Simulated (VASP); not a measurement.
Runs of VASP 6.6.1 on AlP. The structure is that of space group P-6m2 (No. 187), or close to it. The cells are those of the table. 

| cell | gap on the mesh (eV) |
| --- | --- |
| a = 3.946, b = 3.946, c = 28.000 Å, angles 90.0, 90.0, 120.0°, 2 atoms | 2.28 |
| a = 3.820, b = 3.820, c = 28.000 Å, angles 90.0, 90.0, 120.0°, 2 atoms | 2.61 |
| a = 4.136, b = 4.136, c = 28.000 Å, angles 90.0, 90.0, 120.0°, 2 atoms | (a) |
| a = 4.010, b = 4.010, c = 28.000 Å, angles 90.0, 90.0, 120.0°, 2 atoms | 1.92 |

Alike in all rows: task single point; level PBE; potentials or basis VASP PAW PBE potentials, release 64 (Al, P); no spin polarisation; k mesh 9 × 9 × 1; cutoff (eV) 400; smearing gaussian 0.02 eV.

Estimate the missing entries.

(a) 1.21.

A k mesh can miss the band edges.

Timing: 4 timed runs behind this (PBE single point; inputs of 2 atoms) needed 40 s to 2 min of wall time each, on one MPI rank of Intel Xeon (Emerald Rapids) or Intel Xeon 8481C. The hosts were shared with other jobs.
